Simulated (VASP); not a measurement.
Write the native input for VASP 6.6.1 that does the following.

| Quantity | Value |
| --- | --- |
| Task | single point |
| Functional | PBEsol |
| Potentials or basis | VASP PAW PBE potentials, release 64 (Eu, S) |
| Cutoff | 520 eV |
| k mesh | 8 × 8 × 8 |
| Occupations | fermi-dirac, width 0.05 eV |
| Spin | collinear spin, ferromagnetic start |
| Starting moments | [7.0, 0.0] μB |
| Hubbard terms | Eu f U = 2.0 eV |
| Dipole correction | no |
| k mesh for the DOS | 12 × 12 × 12 |
| Occupations for the DOS | tetrahedron |
| Further INCAR settings | ALGO = Normal; EDIFF = 1e-06; NBANDS = 22 |

EuS:

```xyz
2
Lattice="0.0000 2.9785 2.9785 2.9785 0.0000 2.9785 2.9785 2.9785 0.0000" Properties=species:S:1:pos:R:3 pbc="T T T"
Eu    0.0000    0.0000    0.0000
S     2.9785    2.9785    2.9785
```

One way to write it, as run:

POSCAR

```
EuS
1.0
    0.0000000000      2.9785000000      2.9785000000
    2.9785000000      0.0000000000      2.9785000000
    2.9785000000      2.9785000000      0.0000000000
Eu S
1 1
Direct
    0.0000000000      0.0000000000      0.0000000000
    0.5000000000      0.5000000000      0.5000000000
```

INCAR.step1

```
  PREC = Accurate
  ENCUT = 520
  EDIFF = 1E-6
  ISMEAR = -1
  SIGMA = 0.05
  LREAL = False
  LASPH = True
  NELM = 200
  ALGO = Normal
  ISIF = 2
  LWAVE = False
  LCHARG = True
  ISPIN = 2
  MAGMOM = 7 0
  LMAXMIX = 6
  LDAU = True
  LDAUTYPE = 2
  LDAUL = 3 -1
  LDAUU = 2 0
  LDAUJ = 0 0
  LDAUPRINT = 1
  GGA = PS
  NBANDS = 22
  GGA_COMPAT = False
  NEDOS = 2001
  LORBIT = 11
```

KPOINTS.step1

```
regular mesh
0
Gamma
  8 8 8
```

INCAR.step2

```
  PREC = Accurate
  ENCUT = 520
  EDIFF = 1E-6
  ISMEAR = -5
  SIGMA = 0.05
  LREAL = False
  LASPH = True
  NELM = 200
  ALGO = Normal
  ISIF = 2
  LWAVE = False
  LCHARG = False
  ISPIN = 2
  MAGMOM = 7 0
  LORBIT = 11
  LMAXMIX = 6
  LDAU = True
  LDAUTYPE = 2
  LDAUL = 3 -1
  LDAUU = 2 0
  LDAUJ = 0 0
  LDAUPRINT = 1
  GGA = PS
  NBANDS = 22
  NEDOS = 1001
  ICHARG = 11
  GGA_COMPAT = False
```

KPOINTS.step2

```
regular mesh
0
Gamma
  12 12 12
```

Potentials or basis: VASP PAW PBE potentials, release 64 (Eu, S).

Command:

```bash
$ cat potpaw_PBE.64/Eu/POTCAR potpaw_PBE.64/S/POTCAR > POTCAR
$ cp INCAR.step1 INCAR
$ cp KPOINTS.step1 KPOINTS
$ mpirun -np 1 vasp_std > vasp.out
$ cp INCAR.step2 INCAR
$ cp KPOINTS.step2 KPOINTS
$ mpirun -np 1 vasp_std > vasp.out
```

It gave:

```
Net moment                                            : 6.99 μB per cell
Site moments                                          : Eu +6.65; S -0.07 μB
Valence electrons inside the program's atomic spheres : Eu 14.76; S 3.72
```

Caveat: a cell with one magnetic atom can't hold antiferromagnetic order, which such compounds often take.

Wall time 5.3 min on 1 thread of Oxide Virtual Turin-like Processor, with other jobs on the host, peak memory 0.27 GiB.
